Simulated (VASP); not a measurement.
# HfN (Fm-3m) in VASP: single point with PBEsol

Aim: the single point of HfN with PBEsol.

All numbers are computed with VASP 6.6.1; they aren't measurements. Logs are shortened: lines on timing, memory, paths and dates and some standing lists are left out, and cuts for length are marked.

### Step 1. The cell of the first run

The structure is cubic, space group Fm-3m (No. 225). Conventional cell: a = 4.502 Å, b = 4.502 Å, c = 4.502 Å, α = 90.00°, β = 90.00°, γ = 90.00°. Within 3.0 Å of Hf (site symmetry m-3m) lie 6 N at 2.25 Å. N (site symmetry m-3m) has 6 Hf at 2.25 Å within 3.0 Å.

### Step 2. Single point, PBEsol

Input file INCAR:

```
SYSTEM = HfN
PREC     = Accurate       ! precision mode
ENCUT    = 600            ! plane-wave cutoff, eV
EDIFF    = 1E-6           ! SCF threshold, eV
ISMEAR   = 0              ! smearing method
SIGMA    = 0.1            ! smearing width, eV
LREAL    = .FALSE.        ! projectors in reciprocal space
LASPH    = .TRUE.         ! aspherical terms in the spheres
NELM     = 120            ! most SCF steps
ALGO     = Normal         ! electronic algorithm
ISIF     = 2              ! what is computed and relaxed
LWAVE    = .FALSE.        ! write WAVECAR
LCHARG   = .FALSE.        ! write CHGCAR
GGA      = PS             ! functional
NBANDS   = 14             ! bands
GGA_COMPAT= .FALSE.
```

Input file KPOINTS:

```
regular mesh
0
G
  16 16 16
  0 0 0
```

Input file POSCAR:

```
HfN
1.0
    0.0000000000      2.2508551723      2.2508551723
    2.2508551723      0.0000000000      2.2508551723
    2.2508551723      2.2508551723      0.0000000000
Hf N
1 1
Direct
    0.0000000000      0.0000000000      0.0000000000
    0.5000000000      0.5000000000      0.5000000000
```

Potentials or basis: VASP PAW PBE potentials, release 64 (Hf_pv, N).

The run is started by

```sh
$ cat potpaw_PBE.64/Hf_pv/POTCAR potpaw_PBE.64/N/POTCAR > POTCAR
$ mpirun -np 1 vasp_std > vasp.out
```

OUTCAR:

```text
SYSTEM = HfN
   PREC = Accurate
   ENCUT = 600
   EDIFF = 1E-6
   ISMEAR = 0
   LREAL = .FALSE.
   LASPH = .TRUE.
   NELM = 120
   ISIF = 2
   GGA = PS

 ion  position               nearest neighbor table
   1  0.000  0.000  0.000-   2 2.25   2 2.25   2 2.25   2 2.25   2 2.25   2 2.25
   2  0.500  0.500  0.500-   1 2.25   1 2.25   1 2.25   1 2.25   1 2.25   1 2.25

  LATTYP: Found a face centered cubic cell.
 ALAT       =     4.5017103446

  Lattice vectors:

 A1 = (   0.0000000000,   2.2508551723,   2.2508551723)
 A2 = (   2.2508551723,   0.0000000000,   2.2508551723)
 A3 = (   2.2508551723,   2.2508551723,   0.0000000000)

Analysis of symmetry for initial positions (statically):
=====================================================================
 Subroutine PRICEL returns:
 Original cell was already a primitive cell.

 Routine SETGRP: Setting up the symmetry group for a
 face centered cubic supercell.

 Subroutine GETGRP returns: Found 48 space group operations
 (whereof 48 operations were pure point group operations)
 out of a pool of 48 trial point group operations.

The static configuration has the point symmetry O_h .

Analysis of symmetry for dynamics (positions and initial velocities):
=====================================================================
 Subroutine PRICEL returns:
 Original cell was already a primitive cell.

 Routine SETGRP: Setting up the symmetry group for a
 face centered cubic supercell.

 Subroutine GETGRP returns: Found 48 space group operations
 (whereof 48 operations were pure point group operations)
 out of a pool of 48 trial point group operations.

The dynamic configuration has the point symmetry O_h .

 Subroutine INISYM returns: Found 48 space group operations
 (whereof 48 operations are pure point group operations),
 and found     1 'primitive' translations

----------------------------------------------------------------------------------------

                                     Primitive cell

  volume of cell :      22.8072

  direct lattice vectors                    reciprocal lattice vectors
     0.000000000  2.250855172  2.250855172    -0.222137793  0.222137793  0.222137793
     2.250855172  0.000000000  2.250855172     0.222137793 -0.222137793  0.222137793
     2.250855172  2.250855172  0.000000000     0.222137793  0.222137793 -0.222137793

  length of vectors
     3.183189912  3.183189912  3.183189912     0.384753943  0.384753943  0.384753943

  position of ions in fractional coordinates (direct lattice)
     0.000000000  0.000000000  0.000000000
     0.500000000  0.500000000  0.500000000

  ion indices of the primitive-cell ions
   primitive index   ion index
                 1           1
                 2           2

----------------------------------------------------------------------------------------

 KPOINTS: regular mesh

Automatic generation of k-mesh.
 Grid dimensions read from file:
 generate k-points for:   16   16   16

 Generating k-lattice:

  Cartesian coordinates                     Fractional coordinates (reciprocal lattice)
    -0.013883612  0.013883612  0.013883612     0.062500000  0.000000000  0.000000000
     0.013883612 -0.013883612  0.013883612     0.000000000  0.062500000  0.000000000
     0.013883612  0.013883612 -0.013883612     0.000000000  0.000000000  0.062500000

  Length of vectors
     0.024047121  0.024047121  0.024047121

  Shift w.r.t. Gamma in fractional coordinates (k-lattice)
     0.000000000  0.000000000  0.000000000

 Subroutine IBZKPT returns following result:
 ===========================================

 Found    145 irreducible k-points:

 Following reciprocal coordinates:
            Coordinates               Weight
  0.000000  0.000000  0.000000      1.000000
  0.062500  0.000000  0.000000      8.000000
  0.125000  0.000000  0.000000      8.000000
  0.187500  0.000000  0.000000      8.000000
  0.250000  0.000000  0.000000      8.000000
  0.312500  0.000000  0.000000      8.000000
[... 16 lines left out ...]
 -0.125000  0.062500  0.000000     24.000000
 -0.062500  0.062500  0.000000     12.000000
 [... further k-points ...]
   k-points           NKPTS =    145   k-points in BZ     NKDIM =    145   number of bands    NBANDS=     14
   number of dos      NEDOS =    301   number of ions     NIONS =      2
   total plane-waves  NPLWV =  21952
   dimension x,y,z NGX =    28 NGY =   28 NGZ =   28
   dimension x,y,z NGXF=    56 NGYF=   56 NGZF=   56
   ions per type =               1   1
   NGX,Y,Z   is equivalent  to a cutoff of  14.62, 14.62, 14.62 a.u.
   NGXF,Y,Z  is equivalent  to a cutoff of  29.25, 29.25, 29.25 a.u.
 SYSTEM =  HfN
   PREC   = accura    normal or accurate (medium, high low for compatibility)
   ISTART =      0    job   : 0-new  1-cont  2-samecut
   ICHARG =      2    charge: 1-file 2-atom 10-const
   ISPIN  =      1    spin polarized calculation?
   LNONCOLLINEAR =      F non collinear calculations
   LSORBIT =      F    spin-orbit coupling
   LASPH  =      T    aspherical Exc in radial PAW
   ENCUT  =  600.0 eV  44.10 Ry    6.64 a.u.   6.36  6.36  6.36*2*pi/ulx,y,z
   NELM   =    120;   NELMIN=  2; NELMDL= -5     # of ELM steps
   EDIFF  = 0.1E-05   stopping-criterion for ELM
   LREAL  =      F    real-space projection
   EDIFFG = 0.1E-04   stopping-criterion for IOM
   NSW    =      0    number of steps for IOM
   IBRION =     -1    ionic relax: 0-MD 1-quasi-New 2-CG
   NFREE  =      0    steps in history (QN), initial steepest desc. (CG)
   ISIF   =      2    stress and relaxation
   ISYM   =      2    0-nonsym 1-usesym 2-fastsym
   POTIM  = 0.5000    time-step for ionic-motion
   TEBEG  =    0.0;   TEEND  =   0.0 temperature during run
   PSTRESS=    0.0 pullay stress
   NELECT =      15.0000    total number of electrons
   NUPDOWN=      -1.0000    fix difference up-down
   EMIN   =  10.00;   EMAX   =-10.00  energy-range for DOS
   EFERMI =   0.00;   METHOD = LEGACY
   ISMEAR =     0;   SIGMA  =   0.10  broadening in eV -4-tet -1-fermi 0-gaus
   EFERMI_NEDOS =   21; number of points for ismear=-14 and -15
   IALGO  =     38    algorithm
   IMIX   =      4    mixing-type and parameters
     AMIX     =   0.40;   BMIX     =  1.00
     AMIX_MAG =   1.60;   BMIX_MAG =  1.00
  volume/ion in A,a.u.               =      11.40        76.96
  Fermi-wavevector in a.u.,A,eV,Ry     =   1.423686  2.690377 27.577421  2.026883
  Thomas-Fermi vector in A             =   2.544258
   LORBIT       =      0    0 simple, 1 ext, 2 COOP (PROOUT), +10 PAW based schemes
   GGA     = PS    functional components
   LHFCALC =     F    Hartree Fock is set to
   AEXX    =    0.0000 exact exchange contribution
   IVDW    =     0    specifies the selected vdW correction
   LEPSILON=     F    determine dielectric tensor
   LRPA    =     F    only Hartree local field effects (RPA)
 non-spin polarized calculation
 Gauss-broadening in eV      SIGMA  =   0.10
  energy-cutoff  :      600.00
  volume of cell :       22.81
 maximum number of plane-waves:       778
 NGX is ok and might be reduce to    28

 number of electron      15.0000002 magnetization

 Free energy of the ion-electron system (eV)
  ---------------------------------------------------
  ext. energy  EPLUGINS =         0.00000000
  ---------------------------------------------------
  free energy    TOTEN  =       -22.99686831 eV

  energy without entropy =      -22.99391554  energy(sigma->0) =      -22.99539192

 E-fermi :   8.2870     XC(G=0): -12.9507

 val. band max:        8.2745090237   @ k =  -0.4375   0.3125   0.1250
 cond. band min:       8.2877817877   @ k =  -0.1250   0.0625   0.0000
 fundamental gap:      0.0132727640
 Fermi energy:         8.2870048301

 k-point     1 :       0.0000    0.0000    0.0000
  band No.  band energies     occupation
      1     -22.7230      2.00000
      2     -22.7230      2.00000
      3     -22.7230      2.00000
      4      -9.2077      2.00000
      5       5.2995      2.00000
      6       5.2995      2.00000
      7       5.2995      2.00000
      8       7.9175      2.00000
      9       7.9175      2.00000
     10       7.9175      2.00000
     11      10.2116      0.00000
     12      10.2648      0.00000
     13      10.2648      0.00000
     14      17.8597      0.00000

 k-point     2 :       0.0625    0.0000    0.0000
  band No.  band energies     occupation
      1     -22.7657      2.00000
      2     -22.7265      2.00000
      3     -22.7265      2.00000
      4      -9.1136      2.00000
      5       4.8848      2.00000
      6       5.0555      2.00000
      7       5.0555      2.00000
      8       8.0364      1.99961
      9       8.0559      1.99892
     10       8.0559      1.99892
     11      10.5040      0.00000
     12      10.5788      0.00000
     13      10.5788      0.00000
     14      18.1731      0.00000

 k-point     3 :       0.1250    0.0000    0.0000
  band No.  band energies     occupation
      1     -22.8851      2.00000
      2     -22.7365      2.00000
      3     -22.7365      2.00000
      4      -8.8434      2.00000
      5       3.9587      2.00000
      6       4.4931      2.00000
      7       4.4931      2.00000
      8       8.2393      1.49999
      9       8.4180      0.06401
     10       8.4180      0.06401
     11      11.2474      0.00000
     12      11.3934      0.00000
     13      11.3934      0.00000
     14      19.0446      0.00000

 k-point     4 :       0.1875    0.0000    0.0000
  band No.  band energies     occupation
      1     -23.0580      2.00000
      2     -22.7513      2.00000
      3     -22.7513      2.00000
      4      -8.4305      2.00000
      5       2.8830      2.00000
      6       3.8482      2.00000
      7       3.8482      2.00000
      8       8.4887      0.00434
      9       8.9539      0.00000
     10       8.9539      0.00000
     11      12.1768      0.00000
     12      12.4883      0.00000
     13      12.4883      0.00000
     14      20.2580      0.00000

 k-point     5 :       0.2500    0.0000    0.0000
  band No.  band energies     occupation
      1     -23.2540      2.00000
      2     -22.7686      2.00000
      3     -22.7686      2.00000
      4      -7.9235      2.00000
      5       1.8208      2.00000
      6       3.2457      2.00000
      7       3.2457      2.00000
      8       8.8635      0.00000
      9       9.6365      0.00000
     10       9.6365      0.00000
     11      13.0654      0.00000
[... 276 lines left out ...]
 k-point    22 :      -0.1875    0.0625    0.0000
  band No.  band energies     occupation
      1     -23.1294      2.00000
      2     -22.7957      2.00000
      3     -22.7437      2.00000
      4      -8.2177      2.00000
      5       2.3691      2.00000
      6       3.4117      2.00000
      7       3.8605      2.00000
      8       8.5312      0.00055
      9       8.8930      0.00000
     10       9.8195      0.00000
     11      11.7308      0.00000
     12      13.1676      0.00000
     13      13.5631      0.00000
     14      20.5948      0.00000

 k-point    23 :      -0.1250    0.0625    0.0000
  band No.  band energies     occupation
      1     -22.9542      2.00000
      2     -22.7726      2.00000
      3     -22.7309      2.00000
      4      -8.6514      2.00000
      5       3.3539      2.00000
      6       4.0130      2.00000
      7       4.4616      2.00000
      8       8.2878      0.99123
      9       8.3899      0.14549
     10       9.1300      0.00000
     11      10.8527      0.00000
     12      12.1655      0.00000
     13      12.3756      0.00000
     14      19.6581      0.00000

 k-point    24 :      -0.0625    0.0625    0.0000
  band No.  band energies     occupation
      1     -22.8248      2.00000
      2     -22.7484      2.00000
      3     -22.7249      2.00000
      4      -8.9628      2.00000
      5       4.2626      2.00000
      6       4.6146      2.00000
      7       4.9353      2.00000
      8       8.0934      1.99383
      9       8.0945      1.99351
     10       8.5473      0.00023
     11      10.4013      0.00000
     12      11.2226      0.00000
     13      11.3287      0.00000
     14      18.6700      0.00000

 [... further k-points ...]

------------------------ aborting loop because EDIFF is reached ----------------------------------------

  FORCE on cell =-STRESS in cart. coord.  units (eV):
  Direction    XX          YY          ZZ          XY          YZ          ZX
  --------------------------------------------------------------------------------------
  -------------------------------------------------------------------------------------
  Total       -0.3307863     -0.3307863     -0.3307863      0.0000000      0.0000000      0.0000000
  in kB      -23.2372852    -23.2372852    -23.2372852      0.0000000      0.0000000      0.0000000
  external PRESSURE =     -23.2372852 kB  Pullay stress =       0.0000000 kB

 VOLUME and BASIS-vectors are now :
 -----------------------------------------------------------------------------
  energy-cutoff  :      600.00
  volume of cell :       22.81
      direct lattice vectors                 reciprocal lattice vectors
     0.000000000  2.250855172  2.250855172    -0.222137793  0.222137793  0.222137793
     2.250855172  0.000000000  2.250855172     0.222137793 -0.222137793  0.222137793
     2.250855172  2.250855172  0.000000000     0.222137793  0.222137793 -0.222137793

 POSITION                                       TOTAL-FORCE (eV/Angst)
 -----------------------------------------------------------------------------------
      0.00000      0.00000      0.00000         0.000000      0.000000      0.000000
      2.25086      2.25086      2.25086        -0.000000     -0.000000     -0.000000
 -----------------------------------------------------------------------------------
    total drift:                                0.000000      0.000000      0.000000

  FREE ENERGIE OF THE ION-ELECTRON SYSTEM (eV)
  ---------------------------------------------------
  free  energy   TOTEN  =       -22.9968683071 eV

  energy  without entropy=      -22.9939155361  energy(sigma->0) =      -22.99539192
```

Run time: 60 s. Hardware: 1 thread of AMD EPYC (Zen 3), shared host; peak memory 0.18 GiB.

What came out:

```
Free energy            : -22.9969 eV
Pressure               : -2.3 GPa
Band gap on the k mesh : zero (an odd number of electrons rules out a gap without spin polarisation)
```

Levels at points of the mesh, in eV from the Fermi level:
| k point | band 6 | band 7 | band 8 | band 9 | band 10 | band 11 |
| --- | --- | --- | --- | --- | --- | --- |
| (0.00, 0.00, 0.00) | -2.99 | -2.99 | -0.37 | -0.37 | -0.37 | 1.92 |
| (0.50, 0.00, 0.00) | -6.22 | -6.22 | 3.35 | 3.78 | 3.78 | 4.47 |
| (0.50, 0.50, 0.00) | -3.88 | -3.65 | -3.65 | 4.16 | 5.64 | 5.64 |

Caveat: the PAW data sets were made with another functional, which shifts forces and pressure a little; spin-orbit coupling is left out, which moves the levels of the heavy elements; an odd number of electrons without spin polarisation forces a metal; a magnetic or distorted state may lie lower.
